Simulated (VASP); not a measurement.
# WSO in VASP: a series of runs

Aim: see how the results for WSO move with the level of theory and the settings. Levels: PBE, r2SCAN. Tasks: single point.

All numbers are computed with VASP 6.6.1; they aren't measurements. Logs are shortened: lines on timing, memory, paths and dates and some standing lists are left out, and cuts for length are marked.

### 1 The cell of the first run

The cell holds a slab with vacuum, 3 atoms: a = 3.037 Å, b = 3.037 Å, c = 30.212 Å, α = 90.00°, β = 90.00°, γ = 120.00°.

### 2 Single point, PBE (strain +1.5%)

The input, INCAR:

```
  PREC = Accurate
  ENCUT = 520
  EDIFF = 1E-7
  ISMEAR = -1
  SIGMA = 0.02
  LREAL = False
  LASPH = True
  NELM = 80
  ALGO = Normal
  ISIF = 2
  LWAVE = False
  LCHARG = False
  LDIPOL = True
  IDIPOL = 3
  DIPOL = 0.5 0.5 0.298
  GGA = PE
  NBANDS = 20
```

The input, KPOINTS:

```
Automatic mesh
0
Gamma
  12 12 1
```

The input, POSCAR:

```
WSO
1.0
    3.0369495472      0.0000000000      0.0000000000
   -1.5184747736      2.6300754579      0.0000000000
    0.0000000000      0.0000000000     30.2124244000
W O S
1 1 1
Direct
    0.3333333333      0.6666666667      0.3030663944
    0.6666666667      0.3333333333      0.3408083913
    0.6666666667      0.3333333333      0.2497972892
```

Potentials or basis: VASP PAW PBE potentials, release 64 (W_sv, O, S).

Started as:

```
$ cat potpaw_PBE.64/W_sv/POTCAR potpaw_PBE.64/O/POTCAR potpaw_PBE.64/S/POTCAR > POTCAR
$ mpirun -np 1 vasp_std > vasp.out
```

OUTCAR:

```text
PREC = Accurate
   ENCUT = 520
   EDIFF = 1E-7
   ISMEAR = -1
   LREAL = False
   LASPH = True
   NELM = 80
   ISIF = 2
   GGA = PE

 ion  position               nearest neighbor table
   1  0.333  0.667  0.303-   2 2.09   2 2.09   2 2.09   3 2.38   3 2.38   3 2.38
   2  0.667  0.333  0.341-   1 2.09   1 2.09   1 2.09
   3  0.667  0.333  0.250-   1 2.38   1 2.38   1 2.38

  LATTYP: Found a hexagonal cell.
 ALAT       =     3.0369495472
 C/A-ratio  =     9.9482799864

  Lattice vectors:

 A1 = (   3.0369495472,   0.0000000000,   0.0000000000)
 A2 = (  -1.5184747736,   2.6300754579,   0.0000000000)
 A3 = (   0.0000000000,   0.0000000000,  30.2124244000)

Analysis of symmetry for initial positions (statically):
=====================================================================
 Subroutine PRICEL returns:
 Original cell was already a primitive cell.

 Routine SETGRP: Setting up the symmetry group for a
 hexagonal supercell.

 Subroutine GETGRP returns: Found  6 space group operations
 (whereof  6 operations were pure point group operations)
 out of a pool of 24 trial point group operations.

The static configuration has the point symmetry C_3v.

Analysis of symmetry for dynamics (positions and initial velocities):
=====================================================================
 Subroutine PRICEL returns:
 Original cell was already a primitive cell.

 Routine SETGRP: Setting up the symmetry group for a
 hexagonal supercell.

 Subroutine GETGRP returns: Found  6 space group operations
 (whereof  6 operations were pure point group operations)
 out of a pool of 24 trial point group operations.

The dynamic configuration has the point symmetry C_3v.

 Subroutine INISYM returns: Found  6 space group operations
 (whereof  6 operations are pure point group operations),
 and found     1 'primitive' translations

----------------------------------------------------------------------------------------

                                     Primitive cell

  volume of cell :     241.3189

  direct lattice vectors                    reciprocal lattice vectors
     3.036949547  0.000000000  0.000000000     0.329277778  0.190108614  0.000000000
    -1.518474774  2.630075458  0.000000000     0.000000000  0.380217228  0.000000000
     0.000000000  0.000000000 30.212424400     0.000000000  0.000000000  0.033098966

  length of vectors
     3.036949547  3.036949547 30.212424400     0.380217228  0.380217228  0.033098966

  position of ions in fractional coordinates (direct lattice)
     0.333333333  0.666666667  0.303066394
     0.666666667  0.333333333  0.340808391
     0.666666667  0.333333333  0.249797289

  ion indices of the primitive-cell ions
   primitive index   ion index
                 1           1
                 2           2
                 3           3

----------------------------------------------------------------------------------------

 KPOINTS: Automatic mesh

Automatic generation of k-mesh.
 Grid dimensions read from file:
 generate k-points for:   12   12    1

 Generating k-lattice:

  Cartesian coordinates                     Fractional coordinates (reciprocal lattice)
     0.027439815  0.015842384  0.000000000     0.083333333 -0.000000000  0.000000000
     0.000000000  0.031684769  0.000000000     0.000000000  0.083333333  0.000000000
     0.000000000  0.000000000  0.033098966     0.000000000  0.000000000  1.000000000

  Length of vectors
     0.031684769  0.031684769  0.033098966

  Shift w.r.t. Gamma in fractional coordinates (k-lattice)
     0.000000000  0.000000000  0.000000000

 Subroutine IBZKPT returns following result:
 ===========================================

 Found     19 irreducible k-points:

 Following reciprocal coordinates:
            Coordinates               Weight
  0.000000  0.000000  0.000000      1.000000
  0.083333 -0.000000  0.000000      6.000000
  0.166667  0.000000  0.000000      6.000000
  0.250000  0.000000  0.000000      6.000000
  0.333333 -0.000000  0.000000      6.000000
  0.416667 -0.000000  0.000000      6.000000
[... 42 lines left out ...]
  free energy    TOTEN  =       -25.82991685 eV

  energy without entropy =      -25.82991685  energy(sigma->0) =      -25.82991685

 E-fermi :  -2.6675     XC(G=0):  -2.3739

 val. band max:       -3.1400134336   @ k =   0.0000   0.0000   0.0000
 cond. band min:      -1.9227805022   @ k =   0.3333   0.3333   0.0000
 fundamental gap:      1.2172329314
 Fermi energy:        -2.6674679662

 k-point     1 :       0.0000    0.0000    0.0000
  band No.  band energies     occupation
      1     -78.2751      2.00000
      2     -42.5488      2.00000
      3     -42.2412      2.00000
      4     -42.2412      2.00000
      5     -22.8049      2.00000
      6     -18.2864      2.00000
[... 12 lines left out ...]
     19       1.2310      0.00000
     20       1.8318      0.00000

 k-point     2 :       0.0833   -0.0000    0.0000
  band No.  band energies     occupation
      1     -78.2729      2.00000
      2     -42.5417      2.00000
      3     -42.2798      2.00000
      4     -42.2497      2.00000
      5     -22.7555      2.00000
      6     -18.2141      2.00000
[... 12 lines left out ...]
     19       1.4421      0.00000
     20       1.9894      0.00000

 k-point     3 :       0.1667    0.0000    0.0000
  band No.  band energies     occupation
      1     -78.2670      2.00000
      2     -42.5224      2.00000
      3     -42.3838      2.00000
      4     -42.2728      2.00000
      5     -22.6293      2.00000
      6     -17.9965      2.00000
[... 12 lines left out ...]
     19       2.1182      0.00000
     20       2.4733      0.00000

 k-point     4 :       0.2500    0.0000    0.0000
  band No.  band energies     occupation
      1     -78.2589      2.00000
      2     -42.5272      2.00000
      3     -42.4916      2.00000
      4     -42.3042      2.00000
      5     -22.4781      2.00000
      6     -17.6437      2.00000
[... 314 lines left out ...]
 k-point    18 :       0.3333    0.2500    0.0000
  band No.  band energies     occupation
      1     -78.2396      2.00000
      2     -42.7017      2.00000
      3     -42.5266      2.00000
      4     -42.4299      2.00000
      5     -22.1923      2.00000
      6     -16.4154      2.00000
[... 12 lines left out ...]
     19       6.1921      0.00000
     20       6.3043      0.00000

 k-point    19 :       0.3333    0.3333    0.0000
  band No.  band energies     occupation
      1     -78.2385      2.00000
      2     -42.6644      2.00000
      3     -42.5871      2.00000
      4     -42.4263      2.00000
      5     -22.1764      2.00000
      6     -16.3223      2.00000
[... 12 lines left out ...]
     19       6.1597      0.00000
     20       7.4681      0.00000

------------------------ aborting loop because EDIFF is reached ----------------------------------------

 vacuum level on the upper side and lower side of the slab       (xc-potential included)         0.737        -0.754

  FORCE on cell =-STRESS in cart. coord.  units (eV):
  Direction    XX          YY          ZZ          XY          YZ          ZX
  --------------------------------------------------------------------------------------
  -------------------------------------------------------------------------------------
  Total       -0.6963016     -0.6963016      1.0871614      0.0000000      0.0000000     -0.0000000
  in kB       -4.6229224     -4.6229224      7.2179398      0.0000000      0.0000000     -0.0000000
  external PRESSURE =      -0.6759683 kB  Pullay stress =       0.0000000 kB

 VOLUME and BASIS-vectors are now :
 -----------------------------------------------------------------------------
  energy-cutoff  :      520.00
  volume of cell :      241.32
      direct lattice vectors                 reciprocal lattice vectors
     3.036949547  0.000000000  0.000000000     0.329277778  0.190108614  0.000000000
    -1.518474774  2.630075458  0.000000000     0.000000000  0.380217228  0.000000000
     0.000000000  0.000000000 30.212424400     0.000000000  0.000000000  0.033098966

 POSITION                                       TOTAL-FORCE (eV/Angst)
 -----------------------------------------------------------------------------------
     -0.00000      1.75338      9.15637        -0.000000      0.000000     -0.130274
      1.51847      0.87669     10.29665         0.000000     -0.000000      0.486392
      1.51847      0.87669      7.54698         0.000000     -0.000000     -0.356118
 -----------------------------------------------------------------------------------
    total drift:                               -0.000000      0.000000     -0.000006

  FREE ENERGIE OF THE ION-ELECTRON SYSTEM (eV)
  ---------------------------------------------------
  free  energy   TOTEN  =       -25.8299168493 eV

  energy  without entropy=      -25.8299168493  energy(sigma->0) =      -25.82991685

 vacuum level on the upper side and lower side of the slab         3.046         1.530
```

Wall time 2.7 min (1 thread of Intel Xeon Platinum 8259CL at 2.50GHz (Skylake/Cascade Lake), shared host); peak memory 0.42 GiB.

Results:

| Quantity | Value |
| --- | --- |
| Free energy | -25.8299 eV |
| Largest force | 0.486 eV/Å |
| Band gap on the k mesh | 1.22 eV (least direct gap 2.17 eV) |

Forces in eV/Å, atoms in the order of the input:
```
W    0.000  0.000 -0.130
O    0.000  0.000  0.486
S    0.000  0.000 -0.356
```

Caveat: the cell differs from its parent crystal (strain +1.5%); spin-orbit coupling is left out, which moves the levels of the heavy elements.

### 3 Single point, r2SCAN

This run uses another cell than the first one.

The input, POSCAR:

```
WSO
1.0
    2.9920685194      0.0000000000      0.0000000000
   -1.4960342597      2.5912073477      0.0000000000
    0.0000000000      0.0000000000     30.2124244000
W O S
1 1 1
Direct
    0.3333333333      0.6666666667      0.3030705819
    0.6666666667      0.3333333333      0.3412662996
    0.6666666667      0.3333333333      0.2493351934
```

The input, INCAR.step1:

```
PREC = Accurate
ENCUT = 520
ISMEAR = 0
SIGMA = 0.01
LREAL = F
LASPH = T
NELM = 80
LDIPOL = T
IDIPOL = 3
DIPOL = 0.5 0.5 0.298
NBANDS = 20
GGA = PE
ALGO = Normal
EDIFF = 1E-4
LWAVE = T
LCHARG = F
```

The input, INCAR.step2:

```
PREC = Accurate
ENCUT = 520
EDIFF = 1E-6
ISMEAR = 0
SIGMA = 0.01
LREAL = F
LASPH = T
NELM = 80
ALGO = Normal
ISIF = 2
LWAVE = F
LCHARG = F
LDIPOL = T
IDIPOL = 3
DIPOL = 0.5 0.5 0.298
METAGGA = R2SCAN
LMIXTAU = T
NBANDS = 20
ISTART = 1
```

The input, KPOINTS:

```
regular mesh
0
Gamma
  12 12 1
```

Potentials or basis: VASP PAW PBE potentials, release 64 (W_sv, O, S).

Started as:

```
$ cat potpaw_PBE.64/W_sv/POTCAR potpaw_PBE.64/O/POTCAR potpaw_PBE.64/S/POTCAR > POTCAR
$ cp INCAR.step1 INCAR
$ mpirun -np 1 vasp_std > vasp.out
$ cp INCAR.step2 INCAR
$ mpirun -np 1 vasp_std > vasp.out
```

Run time: 8.6 min. Hardware: 1 thread of Intel Xeon Platinum 8259CL at 2.50GHz (Skylake/Cascade Lake), shared host; peak memory 0.44 GiB.

Results (log left out):

* Free energy: -69.3413 eV
* Largest force: 0.204 eV/Å
* Band gap on the k mesh: 1.66 eV (least direct gap 2.57 eV)

Forces in eV/Å, atoms in the order of the input:
```
W    0.000  0.000 -0.169
O    0.000  0.000  0.204
S    0.000  0.000 -0.036
```

Levels at points of the mesh, in eV from the valence-band top:
```csv
k point,band 9,band 10,band 11,band 12,band 13,band 14,band 15,band 16,band 17,band 18
"(0.00, 0.00, 0.00)",-5.53,-3.72,-2.40,-2.40,0.00,2.57,2.57,3.10,3.10,4.31
"(0.50, 0.00, 0.00)",-5.52,-5.45,-3.24,-2.53,-1.43,2.71,3.17,3.89,4.96,6.71
```

Caveat: the PAW data sets were made with another functional, which shifts forces and pressure a little; spin-orbit coupling is left out, which moves the levels of the heavy elements.

### 4 Single point, r2SCAN (strain +1.0%)

The input, POSCAR:

```
WSO
1.0
    3.0219892046      0.0000000000      0.0000000000
   -1.5109946023      2.6171194212      0.0000000000
    0.0000000000      0.0000000000     30.2124244000
W O S
1 1 1
Direct
    0.3333333333      0.6666666667      0.3030679408
    0.6666666667      0.3333333333      0.3409572312
    0.6666666667      0.3333333333      0.2496469029
```

The input, INCAR.step1:

```
SYSTEM = WSO
ALGO = Normal ; DIPOL = 0.5 0.5 0.298
EDIFF = 1E-4 ; ENCUT = 520
GGA = PE ; IDIPOL = 3
ISMEAR = 0 ; LASPH = .True.
LCHARG = .False. ; LDIPOL = .True.
LREAL = .False. ; LWAVE = .True.
NBANDS = 20 ; NELM = 100
PREC = Accurate ; SIGMA = 0.01
```

The input, INCAR.step2:

```
SYSTEM = WSO
ALGO = Normal ; DIPOL = 0.5 0.5 0.298
EDIFF = 1E-6 ; ENCUT = 520
IDIPOL = 3 ; ISIF = 2
ISMEAR = 0 ; ISTART = 1
LASPH = .True. ; LCHARG = .False.
LDIPOL = .True. ; LMIXTAU = .True.
LREAL = .False. ; LWAVE = .False.
METAGGA = R2SCAN ; NBANDS = 20
NELM = 100 ; PREC = Accurate
SIGMA = 0.01
```

The input, KPOINTS:

```
k-points
0
Gamma
  12 12 1
  0 0 0
```

Started as:

```
$ cat potpaw_PBE.64/W_sv/POTCAR potpaw_PBE.64/O/POTCAR potpaw_PBE.64/S/POTCAR > POTCAR
$ cp INCAR.step1 INCAR
$ mpirun -np 1 vasp_std > vasp.out
$ cp INCAR.step2 INCAR
$ mpirun -np 1 vasp_std > vasp.out
```

Run time: 10 min. Hardware: 1 thread of Intel Xeon Platinum 8259CL at 2.50GHz (Skylake/Cascade Lake), shared host; peak memory 0.44 GiB.

The run converged. Its results:

```yaml
Free_energy: -69.3344 eV
Largest_force: 0.192 eV/Å
Band_gap_on_the_k_mesh: 1.43 eV (least direct gap 2.43 eV)
```

Forces in eV/Å, atoms in the order of the input:
```
W    0.000  0.000 -0.157
O    0.000  0.000  0.192
S    0.000  0.000 -0.036
```

Levels at points of the mesh, in eV from the valence-band top:
```csv
k point,band 11,band 12,band 13,band 14,band 15,band 16
"(0.00, 0.00, 0.00)",-2.58,-2.58,0.00,2.43,2.43,2.92
"(0.50, 0.00, 0.00)",-3.24,-2.71,-1.49,2.56,2.91,3.69
```

Caveat: the cell differs from its parent crystal (strain +1.0%); the PAW data sets were made with another functional, which shifts forces and pressure a little; spin-orbit coupling is left out, which moves the levels of the heavy elements.

### 5 Single point, r2SCAN (strain +1.5%)

The input, POSCAR:

```
WSO
1.0
    3.0369495472      0.0000000000      0.0000000000
   -1.5184747736      2.6300754579      0.0000000000
    0.0000000000      0.0000000000     30.2124244000
W O S
1 1 1
Direct
    0.3333333333      0.6666666667      0.3030663944
    0.6666666667      0.3333333333      0.3408083913
    0.6666666667      0.3333333333      0.2497972892
```

The input, INCAR.step1:

```
SYSTEM = WSO
PREC = Accurate
ENCUT = 520
ISMEAR = 0
SIGMA = 0.01
LREAL = .FALSE.
LASPH = .TRUE.
NELM = 100
LDIPOL = .TRUE.
IDIPOL = 3
DIPOL = 0.5 0.5 0.298
NBANDS = 20
GGA = PE
ALGO = Normal
EDIFF = 1E-4
LWAVE = .TRUE.
LCHARG = .FALSE.
```

The input, INCAR.step2:

```
SYSTEM = WSO
PREC = Accurate
ENCUT = 520
EDIFF = 1E-6
ISMEAR = 0
SIGMA = 0.01
LREAL = .FALSE.
LASPH = .TRUE.
NELM = 100
ALGO = Normal
ISIF = 2
LWAVE = .FALSE.
LCHARG = .FALSE.
LDIPOL = .TRUE.
IDIPOL = 3
DIPOL = 0.5 0.5 0.298
METAGGA = R2SCAN
LMIXTAU = .TRUE.
NBANDS = 20
ISTART = 1
```

The input, KPOINTS:

```
Automatic mesh
0
G
  12 12 1
  0 0 0
```

Started as:

```
$ cat potpaw_PBE.64/W_sv/POTCAR potpaw_PBE.64/O/POTCAR potpaw_PBE.64/S/POTCAR > POTCAR
$ cp INCAR.step1 INCAR
$ mpirun -np 1 vasp_std > vasp.out
$ cp INCAR.step2 INCAR
$ mpirun -np 1 vasp_std > vasp.out
```

It took 9.7 min on 1 thread of Intel Xeon Platinum 8259CL at 2.50GHz (Skylake/Cascade Lake), shared host; peak memory 0.44 GiB.

The run converged. Its results:

```
Free energy            : -69.3217 eV
Largest force          : 0.185 eV/Å
Band gap on the k mesh : 1.32 eV (least direct gap 2.37 eV)
```

Forces in eV/Å, atoms in the order of the input:
```
W    0.000  0.000 -0.151
O    0.000  0.000  0.185
S    0.000  0.000 -0.034
```

Levels at points of the mesh, in eV from the valence-band top:
| k point | band 11 | band 12 | band 13 | band 14 | band 15 | band 16 |
| --- | --- | --- | --- | --- | --- | --- |
| (0.00, 0.00, 0.00) | -2.67 | -2.67 | 0.00 | 2.37 | 2.37 | 2.84 |
| (0.50, 0.00, 0.00) | -3.24 | -2.80 | -1.52 | 2.47 | 2.79 | 3.59 |

Caveat: the cell differs from its parent crystal (strain +1.5%); the PAW data sets were made with another functional, which shifts forces and pressure a little; spin-orbit coupling is left out, which moves the levels of the heavy elements.

### 6 Single point, PBE (uniaxial y strain +1.0%)

The input, INCAR:

```
PREC = Accurate
ENCUT = 520
EDIFF = 1E-6
ISMEAR = -1
SIGMA = 0.02
LREAL = F
LASPH = T
NELM = 60
ALGO = Normal
ISIF = 2
LWAVE = F
LCHARG = F
LDIPOL = T
IDIPOL = 3
DIPOL = 0.5 0.5 0.298
GGA = PE
NBANDS = 20
```

The input, KPOINTS:

```
Automatic mesh
0
Gamma
  12 12 1
```

The input, POSCAR:

```
WSO
1.0
    2.9920685194      0.0000000000      0.0000000000
   -1.4960342597      2.6171194212      0.0000000000
    0.0000000000      0.0000000000     30.2124244000
W O S
1 1 1
Direct
    0.3336242868      0.6672485736      0.3030699131
    0.6663909770      0.3327819540      0.3411082729
    0.6666514028      0.3333028057      0.2494938889
```

Potentials or basis: VASP PAW PBE potentials, release 64 (W_sv, O, S).

Started as:

```
$ cat potpaw_PBE.64/W_sv/POTCAR potpaw_PBE.64/O/POTCAR potpaw_PBE.64/S/POTCAR > POTCAR
$ mpirun -np 1 vasp_std > vasp.out
```

It took 6.4 min on 1 thread of Intel Xeon Platinum 8259CL at 2.50GHz (Skylake/Cascade Lake), shared host; peak memory 0.5 GiB.

The run converged. Its results:

| Quantity | Value |
| --- | --- |
| Free energy | -25.8372 eV |
| Largest force | 0.512 eV/Å |
| Band gap on the k mesh | 1.43 eV (least direct gap 2.25 eV) |

Forces in eV/Å, atoms in the order of the input:
```
W    0.000  0.012 -0.145
O    0.000 -0.008  0.512
S    0.000 -0.004 -0.366
```

Levels at points of the mesh, in eV from the valence-band top:
| k point | band 11 | band 12 | band 13 | band 14 | band 15 | band 16 |
| --- | --- | --- | --- | --- | --- | --- |
| (0.00, 0.00, 0.00) | -2.43 | -2.33 | 0.00 | 2.25 | 2.35 | 2.77 |
| (0.50, 0.00, 0.00) | -3.05 | -2.51 | -1.39 | 2.46 | 2.90 | 3.50 |
| (0.00, 0.50, 0.00) | -3.10 | -2.41 | -1.43 | 2.47 | 2.89 | 3.50 |

Caveat: the cell differs from its parent crystal (uniaxial y strain +1.0%); spin-orbit coupling is left out, which moves the levels of the heavy elements.

### 7 The runs side by side

```csv
level,cell,smearing,gap on the mesh (eV),largest force (eV/Å)
PBE,"a = 3.037, b = 3.037, c = 30.212 Å, angles 90.0, 90.0, 120.0°, 3 atoms, atomic positions A",fermi-dirac 0.02 eV,1.22,0.49
r2SCAN,"a = 2.992, b = 2.992, c = 30.212 Å, angles 90.0, 90.0, 120.0°, 3 atoms, atomic positions B",gaussian 0.01 eV,1.66,0.20
r2SCAN,"a = 3.022, b = 3.022, c = 30.212 Å, angles 90.0, 90.0, 120.0°, 3 atoms, atomic positions A",gaussian 0.01 eV,1.43,0.19
r2SCAN,"a = 3.037, b = 3.037, c = 30.212 Å, angles 90.0, 90.0, 120.0°, 3 atoms, atomic positions A",gaussian 0.01 eV,1.32,0.19
PBE,"a = 2.992, b = 3.015, c = 30.212 Å, angles 90.0, 90.0, 119.8°, 3 atoms, atomic positions B",fermi-dirac 0.02 eV,1.43,0.51
```

Alike in all rows: task single point; potentials or basis VASP PAW PBE potentials, release 64 (W_sv, O, S); no spin polarisation; k mesh 12 × 12 × 1; cutoff (eV) 520.

Caveats: spin-orbit coupling is left out, which moves the levels of the heavy elements; the PAW data sets were made with another functional, which shifts forces and pressure a little (at least some runs).

Absolute energies hang on the potentials; compare differences alone.
